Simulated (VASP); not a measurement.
# Y (Im-3m) in VASP: a series of runs, part 2 of 2

VASP 6.6.1. Earlier steps stand in the parts before.

### Step 3. Single point, PBEsol

File INCAR:

```
PREC = Accurate
ENCUT = 520
EDIFF = 1E-7
ISMEAR = 0
SIGMA = 0.1
LREAL = F
LASPH = T
NELM = 100
ALGO = Fast
ISIF = 2
LWAVE = F
LCHARG = F
GGA = PS
NBANDS = 12
```

File KPOINTS:

```
regular mesh
0
Gamma
  8 8 8
```

File POSCAR:

```
Y
1.0
   -1.9845668035      1.9845668035      1.9845668035
    1.9845668035     -1.9845668035      1.9845668035
    1.9845668035      1.9845668035     -1.9845668035
Y
1
Direct
    0.0000000000      0.0000000000      0.0000000000
```

Potentials or basis: VASP PAW PBE potentials, release 64 (Y_sv).

The run is started by

```bash
cat potpaw_PBE.64/Y_sv/POTCAR > POTCAR
mpirun -np 1 vasp_std > vasp.out
```

OUTCAR:

```text
PREC = Accurate
   ENCUT = 520
   EDIFF = 1E-7
   ISMEAR = 0
   LREAL = F
   LASPH = T
   NELM = 100
   ISIF = 2
   GGA = PS

 ion  position               nearest neighbor table
   1  0.000  0.000  0.000-

  LATTYP: Found a body centered cubic cell.
 ALAT       =     3.9691336070

  Lattice vectors:

 A1 = (  -1.9845668035,   1.9845668035,   1.9845668035)
 A2 = (   1.9845668035,  -1.9845668035,   1.9845668035)
 A3 = (   1.9845668035,   1.9845668035,  -1.9845668035)

Analysis of symmetry for initial positions (statically):
=====================================================================
 Subroutine PRICEL returns:
 Original cell was already a primitive cell.

 Routine SETGRP: Setting up the symmetry group for a
 body centered cubic supercell.

 Subroutine GETGRP returns: Found 48 space group operations
 (whereof 48 operations were pure point group operations)
 out of a pool of 48 trial point group operations.

The static configuration has the point symmetry O_h .

Analysis of symmetry for dynamics (positions and initial velocities):
=====================================================================
[... 162 lines left out ...]
 fundamental gap:      0.0712382321
 Fermi energy:         3.2654356869

 k-point     1 :       0.0000    0.0000    0.0000
  band No.  band energies     occupation
      1     -39.3789      2.00000
      2     -19.0548      2.00000
      3     -19.0548      2.00000
      4     -19.0548      2.00000
      5      -1.6444      2.00000
      6       4.9599      0.00000
      7       4.9599      0.00000
      8       4.9599      0.00000
      9       7.0125      0.00000
     10       7.0125      0.00000
     11      13.7035      0.00000
     12      13.7035      0.00000
[... 331 lines left out ...]
 k-point    24 :      -0.3750    0.3750    0.2500
  band No.  band energies     occupation
      1     -39.2750      2.00000
      2     -19.5401      2.00000
      3     -19.3544      2.00000
      4     -19.2950      2.00000
      5       1.9039      2.00000
      6       2.8193      2.00000
      7       5.0812      0.00000
      8       5.4737      0.00000
      9       7.6386      0.00000
     10       7.8907      0.00000
     11      12.9302      0.00000
     12      14.1751      0.00000

 [... further k-points ...]
[... 5 lines left out ...]
  --------------------------------------------------------------------------------------
  -------------------------------------------------------------------------------------
  Total        0.0224528      0.0224528      0.0224528      0.0000000      0.0000000      0.0000000
  in kB        1.1506012      1.1506012      1.1506012      0.0000000      0.0000000      0.0000000
  external PRESSURE =       1.1506012 kB  Pullay stress =       0.0000000 kB

 VOLUME and BASIS-vectors are now :
 -----------------------------------------------------------------------------
  energy-cutoff  :      520.00
  volume of cell :       31.26
      direct lattice vectors                 reciprocal lattice vectors
    -1.984566803  1.984566803  1.984566803     0.000000000  0.251944152  0.251944152
     1.984566803 -1.984566803  1.984566803     0.251944152  0.000000000  0.251944152
     1.984566803  1.984566803 -1.984566803     0.251944152  0.251944152  0.000000000

 POSITION                                       TOTAL-FORCE (eV/Angst)
 -----------------------------------------------------------------------------------
      0.00000      0.00000      0.00000         0.000000     -0.000000      0.000000
 -----------------------------------------------------------------------------------
    total drift:                                0.000000      0.000000      0.000000

  FREE ENERGIE OF THE ION-ELECTRON SYSTEM (eV)
  ---------------------------------------------------
  free  energy   TOTEN  =        -6.6954897650 eV

  energy  without entropy=       -6.6822932666  energy(sigma->0) =       -6.68889152
```

OSZICAR:

```text
N       E                     dE             d eps       ncg     rms          rms(c)
DAV:   1     0.250236680172E+02    0.25024E+02   -0.55984E+03   696   0.835E+02
DAV:   2    -0.563238154572E+01   -0.30656E+02   -0.29922E+02   844   0.168E+02
DAV:   3    -0.689543476221E+01   -0.12631E+01   -0.12337E+01   940   0.219E+01
DAV:   4    -0.693032590979E+01   -0.34891E-01   -0.34862E-01   796   0.360E+00
DAV:   5    -0.693099620334E+01   -0.67029E-03   -0.67028E-03   896   0.424E-01    0.248E+01
RMM:   6    -0.673707924155E+01    0.19392E+00   -0.16127E-01   762   0.248E+00    0.149E+01
RMM:   7    -0.669785368249E+01    0.39226E-01   -0.34571E-01   874   0.360E+00    0.129E+00
RMM:   8    -0.669558716838E+01    0.22665E-02   -0.44823E-02   796   0.149E+00    0.695E-01
RMM:   9    -0.669544754148E+01    0.13963E-03   -0.10145E-02   924   0.597E-01    0.242E-01
RMM:  10    -0.670103047486E+01   -0.55829E-02   -0.16279E-02   919   0.842E-01    0.164E+00
RMM:  11    -0.669538117218E+01    0.56493E-02   -0.13244E-02   856   0.102E+00    0.903E-02
RMM:  12    -0.669546653756E+01   -0.85365E-04   -0.63702E-04   885   0.220E-01    0.971E-02
RMM:  13    -0.669547866147E+01   -0.12124E-04   -0.19638E-04   940   0.103E-01    0.344E-02
RMM:  14    -0.669548839301E+01   -0.97315E-05   -0.86238E-05   965   0.623E-02    0.124E-02
RMM:  15    -0.669549003760E+01   -0.16446E-05   -0.14860E-05   945   0.194E-02    0.810E-03
RMM:  16    -0.669548969440E+01    0.34320E-06   -0.36254E-06   889   0.997E-03    0.273E-03
RMM:  17    -0.669548972031E+01   -0.25919E-07   -0.16861E-06   761   0.622E-03    0.108E-03
RMM:  18    -0.669548976497E+01   -0.44653E-07   -0.68479E-07   607   0.259E-03
   1 F= -.66954898E+01 E0= -.66888915E+01  d E =-.131965E-01
```

stdout:

```text
POSCAR found type information on POSCAR Y
 POSCAR found :  1 types and       1 ions
 scaLAPACK will be used
 -----------------------------------------------------------------------------
|                                                                             |
|                                                                             |
|     You enforced a specific xc type in the INCAR file but a different       |
|     I HOPE YOU KNOW WHAT YOU ARE DOING!                                     |
|                                                                             |
 -----------------------------------------------------------------------------

 LDA part: xc-table for (Slater+PW92), standard interpolation
 POSCAR, INCAR and KPOINTS ok, starting setup
 FFT: planning ... GRIDC
 FFT: planning ... GRID_SOFT
 FFT: planning ... GRID
 WAVECAR not read
 entering main loop
```

Wall time 30 s (1 thread of AMD EPYC 7R43 (Zen 3), shared host); peak memory 0.13 GiB.

Results:

* Free energy: -6.6955 eV
* Pressure: 0.1 GPa

Caveat: the PAW data sets were made with another functional, which shifts forces and pressure a little.

### Step 4. Relaxation of cell and atoms, PBEsol

This run uses another cell than the first one, of 22.99 Å³/atom, 0.735 times its volume.

File INCAR:

```
SYSTEM = Y
PREC = Accurate ; ENCUT = 600
EDIFF = 1E-7 ; ISMEAR = 0
SIGMA = 0.1 ; LREAL = .False.
LASPH = .True. ; NELM = 100
ALGO = Normal ; ISIF = 3
LWAVE = .False. ; LCHARG = .False.
GGA = PS ; IBRION = 2
NSW = 80 ; EDIFFG = -0.05
```

File KPOINTS:

```
regular mesh
0
Gamma
  8 8 8
  0 0 0
```

File POSCAR:

```
Y
1.0
   -1.7912332522      1.7912332522      1.7912332522
    1.7912332522     -1.7912332522      1.7912332522
    1.7912332522      1.7912332522     -1.7912332522
Y
1
Direct
    0.0000000000      0.0000000000      0.0000000000
```

Potentials or basis: VASP PAW PBE potentials, release 64 (Y_sv).

The run is started by

```bash
cat potpaw_PBE.64/Y_sv/POTCAR > POTCAR
mpirun -np 1 vasp_std > vasp.out
```

OUTCAR:

```text
SYSTEM = Y
   PREC = Accurate
   ENCUT = 600
   EDIFF = 1E-7
   ISMEAR = 0
   LREAL = .False.
   LASPH = .True.
   NELM = 100
   ISIF = 3
   GGA = PS
   IBRION = 2
   NSW = 80
   EDIFFG = -0.05

 ion  position               nearest neighbor table
   1  0.000  0.000  0.000-

  LATTYP: Found a body centered cubic cell.
 ALAT       =     3.5824665044

  Lattice vectors:

 A1 = (  -1.7912332522,   1.7912332522,   1.7912332522)
 A2 = (   1.7912332522,  -1.7912332522,   1.7912332522)
 A3 = (   1.7912332522,   1.7912332522,  -1.7912332522)

Analysis of symmetry for initial positions (statically):
=====================================================================
 Subroutine PRICEL returns:
 Original cell was already a primitive cell.

 Routine SETGRP: Setting up the symmetry group for a
 body centered cubic supercell.

 Subroutine GETGRP returns: Found 48 space group operations
 (whereof 48 operations were pure point group operations)
 out of a pool of 48 trial point group operations.

The static configuration has the point symmetry O_h .

Analysis of symmetry for dynamics (positions and initial velocities):
=====================================================================
 Subroutine PRICEL returns:
 Original cell was already a primitive cell.

 Routine SETGRP: Setting up the symmetry group for a
 body centered cubic supercell.

[... 142 lines left out ...]
--------------------------------------- Ionic step        1  -------------------------------------------

 number of electron      11.0000001 magnetization

 Free energy of the ion-electron system (eV)
  ---------------------------------------------------
  ext. energy  EPLUGINS =         0.00000000
  ---------------------------------------------------
  free energy    TOTEN  =        -6.27397849 eV

  energy without entropy =       -6.25623901  energy(sigma->0) =       -6.26510875

 E-fermi :   4.8557     XC(G=0): -11.0348

 val. band max:        4.8514319091   @ k =   0.3750   0.1250   0.0000
 cond. band min:       4.8635247089   @ k =  -0.2500   0.2500   0.2500
 fundamental gap:      0.0120927998
 Fermi energy:         4.8557306470

 k-point     1 :       0.0000    0.0000    0.0000
  band No.  band energies     occupation
      1     -37.1433      2.00000
      2     -16.3412      2.00000
      3     -16.3412      2.00000
      4     -16.3412      2.00000
      5      -0.2157      2.00000
      6       6.9549      0.00000
      7       6.9549      0.00000
      8       6.9549      0.00000
      9       9.7300      0.00000
[... 345 lines left out ...]
--------------------------------------- Ionic step        3  -------------------------------------------

 number of electron      11.0000000 magnetization

 Free energy of the ion-electron system (eV)
  ---------------------------------------------------
  ext. energy  EPLUGINS =         0.00000000
  ---------------------------------------------------
  free energy    TOTEN  =        -6.69489262 eV

  energy without entropy =       -6.68168888  energy(sigma->0) =       -6.68829075

 E-fermi :   3.2628     XC(G=0):  -9.7284

 val. band max:        3.2603106852   @ k =   0.2500   0.1250   0.1250
 cond. band min:       3.3310188725   @ k =   0.2500   0.1250   0.1250
 fundamental gap:      0.0707081874
 Fermi energy:         3.2627731865

 k-point     1 :       0.0000    0.0000    0.0000
  band No.  band energies     occupation
      1     -39.3832      2.00000
      2     -19.0594      2.00000
      3     -19.0594      2.00000
      4     -19.0594      2.00000
      5      -1.6462      2.00000
      6       4.9566      0.00000
      7       4.9566      0.00000
      8       4.9566      0.00000
      9       7.0081      0.00000
[... 304 lines left out ...]
  FREE ENERGIE OF THE ION-ELECTRON SYSTEM (eV)
  ---------------------------------------------------
  free  energy   TOTEN  =        -6.6948926225 eV

  energy  without entropy=       -6.6816888787  energy(sigma->0) =       -6.68829075

 reached required accuracy - stopping structural energy minimisation
```

CONTCAR:

```text
Y
   1.00000000000000
    -1.9849280253114427    1.9849280253114427    1.9849280253114427
     1.9849280253114427   -1.9849280253114427    1.9849280253114427
     1.9849280253114427    1.9849280253114427   -1.9849280253114427
  Y
     1
Direct
     0.0000000000000000    0.0000000000000000    0.0000000000000000

  0.00000000E+00  0.00000000E+00  0.00000000E+00
```

It took 63 s on 1 thread of AMD EPYC 7R43 (Zen 3), shared host; peak memory 0.14 GiB.

Results:

| Quantity | Value |
| --- | --- |
| Free energy | -6.6949 eV |
| Relaxed volume | 31.28 Å³/atom |
| Relaxed cell | a = 3.438 Å, b = 3.438 Å, c = 3.438 Å, α = 109.47°, β = 109.47°, γ = 109.47° |
| Space group after relaxing (to 0.05 Å) | Im-3m (No. 229) |
| Energy gained by relaxing | 420.9 meV/atom |
| Ionic steps | 3 |
| Pressure after relaxing | 0.1 GPa |

Step by step:
```
step  energy change (eV)  largest force (eV/Å)  pressure (GPa)  volume (Å³)
   1              0.0000                0.0000           19.31        22.99
   2             -0.4037                0.0000           -2.47        33.50
   3             -0.4209                0.0000            0.10        31.28
```

Final structure:
```yaml
crystal:
  lattice:
    - [-1.98493, 1.98493, 1.98493]
    - [1.98493, -1.98493, 1.98493]
    - [1.98493, 1.98493, -1.98493]
  atoms:
    - { symbol: Y, position: [0.00000, 0.00000, 0.00000] }
```

Levels at points of the mesh, in eV from the Fermi level:
| k point | band 3 | band 4 | band 5 | band 6 | band 7 | band 8 |
| --- | --- | --- | --- | --- | --- | --- |
| (0.00, 0.00, 0.00) | -22.32 | -22.32 | -4.91 | 1.69 | 1.69 | 1.69 |
| (0.50, 0.00, 0.00) | -22.53 | -22.33 | -2.09 | 0.12 | 0.91 | 3.68 |
| (0.50, 0.50, 0.50) | -22.77 | -22.77 | -1.58 | -1.58 | 5.57 | 5.57 |

Caveat: the volume moved by over 15 % at a fixed basis, so the end points are rough; the PAW data sets were made with another functional, which shifts forces and pressure a little.

### Step 5. Single point, PBEsol

This run uses another cell than the first one, of 31.34 Å³/atom, 1.003 times its volume.

File INCAR:

```
SYSTEM = Y
PREC = Accurate ; ENCUT = 520
EDIFF = 1E-7 ; ISMEAR = 0
SIGMA = 0.1 ; LREAL = .FALSE.
LASPH = .TRUE. ; NELM = 80
ALGO = Normal ; ISIF = 2
LWAVE = .FALSE. ; LCHARG = .FALSE.
GGA = PS ; NBANDS = 12
```

File KPOINTS:

```
Automatic mesh
0
G
  14 14 14
  0 0 0
```

File POSCAR:

```
Y
1.0
   -1.9862512092      1.9862512092      1.9862512092
    1.9862512092     -1.9862512092      1.9862512092
    1.9862512092      1.9862512092     -1.9862512092
Y
1
Direct
    0.0000000000      0.0000000000      0.0000000000
```

The run is started by

```bash
cat potpaw_PBE.64/Y_sv/POTCAR > POTCAR
mpirun -np 1 vasp_std > vasp.out
```

Wall time 53 s (1 thread of AMD EPYC 7R43 (Zen 3), shared host); peak memory 0.16 GiB.

Results (log left out):

| Property | Result |
| --- | --- |
| Free energy | -6.6972 eV |
| Pressure | -0.1 GPa |

Levels at points of the mesh, in eV from the Fermi level:
| k point | band 1 | band 2 | band 3 | band 4 | band 5 | band 6 | band 7 | band 8 | band 9 | band 10 |
| --- | --- | --- | --- | --- | --- | --- | --- | --- | --- | --- |
| (0.00, 0.00, 0.00) | -42.65 | -22.33 | -22.33 | -22.33 | -4.91 | 1.69 | 1.69 | 1.69 | 3.74 | 3.74 |
| (0.50, 0.00, 0.00) | -42.57 | -22.98 | -22.54 | -22.33 | -2.09 | 0.12 | 0.90 | 3.67 | 4.36 | 6.14 |
| (0.50, 0.50, 0.50) | -42.51 | -22.78 | -22.78 | -22.78 | -1.58 | -1.58 | 5.55 | 5.55 | 5.55 | 5.72 |

Caveat: the PAW data sets were made with another functional, which shifts forces and pressure a little.

### Step 6. The runs side by side

```csv
task,cell,k mesh,cutoff (eV),gap on the mesh (eV),pressure (GPa),relaxed volume (Å³/atom)
relaxation of cell and atoms,"relaxed from a = 3.437 Å, angles 109.5°, 1 atom",14 × 14 × 14,600,none,0.0,31.23
single point,"a = 3.437 Å, angles 109.5°, 1 atom",8 × 8 × 8,520,none,0.1,-
relaxation of cell and atoms,"relaxed from a = 3.103 Å, angles 109.5°, 1 atom",8 × 8 × 8,600,none,0.1,31.28
single point,"a = 3.440 Å, angles 109.5°, 1 atom",14 × 14 × 14,520,none,-0.1,-
```

Alike in all rows: level PBEsol; potentials or basis VASP PAW PBE potentials, release 64 (Y_sv); no spin polarisation; smearing gaussian 0.1 eV.

Caveats: the PAW data sets were made with another functional, which shifts forces and pressure a little; the volume moved by over 15 % at a fixed basis, so the end points are rough (some runs).

Total energies depend on the potentials used, so only differences within one code and one set of settings carry meaning.
